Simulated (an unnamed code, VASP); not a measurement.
**Al9N in VASP and in the unnamed code**

The input INCAR:

```
  ALGO = Normal
  DIPOL = 0.5 0.5 0.304
  EDIFF = 1E-6
  ENCUT = 520
  GGA = PE
  IDIPOL = 3
  ISIF = 2
  ISMEAR = 0
  LASPH = T
  LCHARG = T
  LDIPOL = T
  LELF = T
  LREAL = Auto
  LVACPOTAV = T
  LVHAR = T
  LWAVE = F
  NBANDS = 48
  NELM = 100
  PREC = Accurate
  SIGMA = 0.1
```

The input KPOINTS:

```
k-points
0
Gamma
  5 3 1
```

POSCAR

```
Al9N
1.0
    5.7070863110      0.0000000000      0.0000000000
   -1.4267715777      9.7014842372      0.0000000000
    0.0000000000      0.0000000000     22.7903703877
Al N
18 2
Direct
    0.2662216041      0.0648864163      0.1755127245
    0.7662216041      0.0648864163      0.1755127245
    0.3354806058      0.3419224231      0.2192029851
    0.8354806058      0.3419224231      0.2192029851
    0.1493324061      0.5973296244      0.2279410371
    0.6493324061      0.5973296244      0.2279410371
    0.4631842064      0.8527368258      0.2366790893
    0.9631842064      0.8527368258      0.2366790893
    0.0319772075      0.1277109158      0.2808262501
    0.5319772075      0.1277109158      0.2808262501
    0.0997917578      0.4042231245      0.3301071117
    0.5997917578      0.4042231245      0.3301071117
    0.4144000538      0.6596656467      0.3369822073
    0.9144000538      0.6596656467      0.3369822073
    0.2263076930      0.9110819227      0.3449259125
    0.7263076930      0.9110819227      0.3449259125
    0.2962427187      0.1814071959      0.3857054641
    0.7962427187      0.1814071959      0.3857054641
    0.3651301208      0.9110819227      0.4997887351
    0.5874852651      0.9110819227      0.4997887351
```

Input for the unnamed code:

```yaml
crystal:
  lattice:
    - [5.707086311, 0.0, 0.0]
    - [-1.4267715777, 9.7014842372, 0.0]
    - [0.0, 0.0, 22.7903703877]
  atoms:
    - { symbol: Al, position: [0.2662216041, 0.0648864163, 0.1755127245] }
    - { symbol: Al, position: [0.7662216041, 0.0648864163, 0.1755127245] }
    - { symbol: Al, position: [0.3354806058, 0.3419224231, 0.2192029851] }
    - { symbol: Al, position: [0.8354806058, 0.3419224231, 0.2192029851] }
    - { symbol: Al, position: [0.1493324061, 0.5973296244, 0.2279410371] }
    - { symbol: Al, position: [0.6493324061, 0.5973296244, 0.2279410371] }
    - { symbol: Al, position: [0.4631842064, 0.8527368258, 0.2366790893] }
    - { symbol: Al, position: [0.9631842064, 0.8527368258, 0.2366790893] }
    - { symbol: Al, position: [0.0319772075, 0.1277109158, 0.2808262501] }
    - { symbol: Al, position: [0.5319772075, 0.1277109158, 0.2808262501] }
    - { symbol: Al, position: [0.0997917578, 0.4042231245, 0.3301071117] }
    - { symbol: Al, position: [0.5997917578, 0.4042231245, 0.3301071117] }
    - { symbol: Al, position: [0.4144000538, 0.6596656467, 0.3369822073] }
    - { symbol: Al, position: [0.9144000538, 0.6596656467, 0.3369822073] }
    - { symbol: Al, position: [0.226307693, 0.9110819227, 0.3449259125] }
    - { symbol: Al, position: [0.726307693, 0.9110819227, 0.3449259125] }
    - { symbol: Al, position: [0.2962427187, 0.1814071959, 0.3857054641] }
    - { symbol: Al, position: [0.7962427187, 0.1814071959, 0.3857054641] }
    - { symbol: "N", position: [0.3651301208, 0.9110819227, 0.4997887351] }
    - { symbol: "N", position: [0.5874852651, 0.9110819227, 0.4997887351] }
basis:
  ecutwfc: 420
kpoints:
  mp_grid: { grid: [5, 3, 1] }
hamiltonian:
  xc: pbe
  pseudopotentials: { kind: paw, paw: { folder: soft_1 } }
scf:
  occupations: { method: gaussian, width: 0.1 }
output:
  forces: true
  eigenvalues: true
efield:
  axis: 3
  dipole_correction: true
  ramp_width: 0.04
```

Alike in both runs: task single point; functional PBE; k mesh 5 × 3 × 1; occupations gaussian, width 0.1 eV; no spin polarisation.

|  | VASP | unnamed code |
| --- | --- | --- |
| version | VASP 6.6.1 | unnamed code |
| potentials or method | VASP PAW PBE potentials, release 64 (Al, N) | scalar-relativistic, plane waves, PAW |
| plane-wave cutoff (eV) | 520 | 420 |
| valence electrons in the cell | 64 | 64 |

VASP gave:

| Quantity | Value |
| --- | --- |
| gap on the k mesh at the Fermi level (eV) | none |
| rms of the force components (eV/Å) | 2.267 |
| work function, face that differs most (eV) | 4.40 |

Question: What did the unnamed code give for the same quantities?

Answer: gap on the k mesh at the Fermi level (eV): none; rms of the force components (eV/Å): 2.301; work function, face that differs most (eV): 4.39.

Atom by atom the forces differ by 0.034 eV/Å (rms over components). A gap of «none» marks a metal or a gap that the smearing closes. The functional is the same, so the differences come from potentials, cutoffs and numerics.

Cost of the runs:

- unnamed code: 22 s of wall time on 1 thread of an AMD EPYC 9R45 (Zen 5), started by `dft run input.yaml --threads 1 --pin off --max-ram 3072MiB --backend cpu --events-out ev --progress --plain --runs-dir out`.

Each run was timed once on a shared host, so it is rough. A time includes anything else that the run computed. The unnamed code was a development build.
